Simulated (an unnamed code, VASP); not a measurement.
Si: VASP beside the unnamed code

The input POSCAR:

```
Si
1.0
    0.0000000000      2.6598984800      4.6432435421
    2.4222677723      0.0000000000      4.6432435421
    2.4222677723      2.6598984800      0.0000000000
Si
4
Direct
    0.2202307000      0.2202307000      0.7797693000
    0.7797693000      0.7797693000      0.2202307000
    0.2726057200      0.7273942800      0.2726057200
    0.7273942800      0.2726057200      0.7273942800
```

Contents of INCAR.step1:

```
PREC = Accurate
ENCUT = 520
ISMEAR = -1
SIGMA = 0.05
LREAL = F
LASPH = T
NELM = 60
NBANDS = 16
GGA = PE
ALGO = Normal
EDIFF = 1E-4
LWAVE = T
LCHARG = F
```

Contents of INCAR.step2:

```
PREC = Accurate
ENCUT = 520
EDIFF = 1E-7
ISMEAR = -1
SIGMA = 0.05
LREAL = F
LASPH = T
NELM = 60
ALGO = Normal
ISIF = 2
LWAVE = F
LCHARG = F
METAGGA = R2SCAN
LMIXTAU = T
NBANDS = 16
ISTART = 1
```

KPOINTS

```
regular mesh
0
Gamma
  8 8 8
```

The input input.yaml:

```yaml
crystal:
  lattice:
    - [0.0, 2.65989848, 4.6432435421]
    - [2.4222677723, 0.0, 4.6432435421]
    - [2.4222677723, 2.65989848, 0.0]
  atoms:
    - { symbol: Si, position: [0.2202307, 0.2202307, 0.7797693] }
    - { symbol: Si, position: [0.7797693, 0.7797693, 0.2202307] }
    - { symbol: Si, position: [0.27260572, 0.72739428, 0.27260572] }
    - { symbol: Si, position: [0.72739428, 0.27260572, 0.72739428] }
hamiltonian:
  xc: r2scan
  pseudopotentials: { kind: paw }
kpoints:
  mp_grid: { grid: [8, 8, 8] }
scf:
  occupations: { method: fermi_dirac, width: 0.05 }
output:
  forces: true
  stress: true
  eigenvalues: true
```

Alike in both runs: task single point; functional r2SCAN; k mesh 8 × 8 × 8; occupations fermi-dirac, width 0.05 eV; no spin polarisation.

|  | VASP | unnamed code |
| --- | --- | --- |
| version | VASP 6.6.1 | unnamed code |
| potentials or method | VASP PAW PBE potentials, release 64 (Si) | unnamed-code PAW |
| plane-wave cutoff (eV) | 520 | 500 |
| valence electrons in the cell | 16 | 16 |

|  | VASP | unnamed code | unnamed code less VASP |
| --- | --- | --- | --- |
| gap on the k mesh at the Fermi level (eV) | none | none | - |
| pressure (GPa) | 2.5 | 2.6 | +0.12 |
| traceless stress, the component that is largest in VASP (GPa) | -0.72 | -0.78 | -0.061 |
| rms of the force components (eV/Å) | 0.038 | 0.043 | +0.0053 |

VASP's potentials were made for PBE, not for r2SCAN. Atom by atom the forces differ by 0.005 eV/Å (rms over components). A gap of «none» marks a metal or a gap that the smearing closes.

How long it took:

- unnamed code: 7.5 s of wall time on 2 threads of an AMD EPYC 7R43 (Zen 3), started by `dft run input.yaml --threads 2 --pin off --max-ram 5632MiB --backend cpu --events-out ev --progress --plain --runs-dir out`.

Each time is that of a single run on a host shared with other jobs, which can slow it. A run may also have computed things that aren't shown. The unnamed code was a development build. These times show the scale of the cost.
